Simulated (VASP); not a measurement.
Write the native input for VASP 6.6.1 that does the following.

| Property | Result |
| --- | --- |
| Task | single point |
| Functional | PBE |
| Potentials or basis | VASP PAW PBE potentials, release 64 (Cr_pv, Co, C, N) |
| Cutoff | 520 eV |
| k mesh | 6 × 6 × 6 |
| Occupations | gaussian, width 0.02 eV |
| Spin | collinear spin, ferromagnetic start |
| Starting moments | [2.53, 0.0, 0.0, 0.0, 0.0, 0.0, 0.0, 0.0, 0.0, 0.0, 0.0, 0.0, 0.0, 0.0] μB |
| Dipole correction | no |
| Further INCAR settings | ALGO = Normal; EDIFF = 1e-06; NBANDS = 54 |

The structure of CrCoC6N6 lies in POSCAR:

```
CrCoC6N6
1.0
    0.0000000000      5.0256484514      5.0256484514
    5.0256484514      0.0000000000      5.0256484514
    5.0256484514      5.0256484514      0.0000000000
Cr Co C N
1 1 6 6
Direct
    0.5000000000      0.5000000000      0.5000000000
    0.0000000000      0.0000000000      0.0000000000
    0.8138770056      0.1861229944      0.1861229944
    0.1861229944      0.8138770056      0.1861229944
    0.1861229944      0.1861229944      0.8138770056
    0.1861229944      0.8138770056      0.8138770056
    0.8138770056      0.1861229944      0.8138770056
    0.8138770056      0.8138770056      0.1861229944
    0.6980254960      0.3019745040      0.3019745040
    0.3019745040      0.6980254960      0.3019745040
    0.3019745040      0.3019745040      0.6980254960
    0.3019745040      0.6980254960      0.6980254960
    0.6980254960      0.3019745040      0.6980254960
    0.6980254960      0.6980254960      0.3019745040
```

The input as run:

INCAR

```
SYSTEM = CrCoC6N6
PREC = Accurate ; ENCUT = 520
EDIFF = 1E-6 ; ISMEAR = 0
SIGMA = 0.02 ; LREAL = .FALSE.
LASPH = .TRUE. ; NELM = 150
ALGO = Normal ; ISIF = 2
LWAVE = .FALSE. ; LCHARG = .TRUE.
ISPIN = 2 ; MAGMOM = 2.53 0 0 0 0 0 0 0 0 0 0 0 0 0
LORBIT = 11 ; LMAXMIX = 4
GGA = PE ; LELF = .TRUE.
LVHAR = .TRUE. ; NBANDS = 54
```

KPOINTS

```
Automatic mesh
0
G
  6 6 6
  0 0 0
```

Potentials or basis: VASP PAW PBE potentials, release 64 (Cr_pv, Co, C, N).

The run is started by

```console
$ cat potpaw_PBE.64/Cr_pv/POTCAR potpaw_PBE.64/Co/POTCAR potpaw_PBE.64/C/POTCAR potpaw_PBE.64/N/POTCAR > POTCAR
$ mpirun -np 1 vasp_std > vasp.out
```

Results of the run:

| Property | Result |
| --- | --- |
| Pressure | 0.4 GPa |
| Largest force | 0.434 eV/Å |
| Band gap on the k mesh | 2.20 eV |
| Net moment | 3.00 μB per cell |
| Site moments | Cr +2.62; Co +0.05; C +0.04; N -0.04 μB |
| Valence electrons inside the program's atomic spheres | Cr 10.71; Co 9.06; C 2.59; N 3.91 |

Wall time 25 min on 1 thread of Intel Xeon 8481C, with other jobs on the host, peak memory 0.73 GiB.
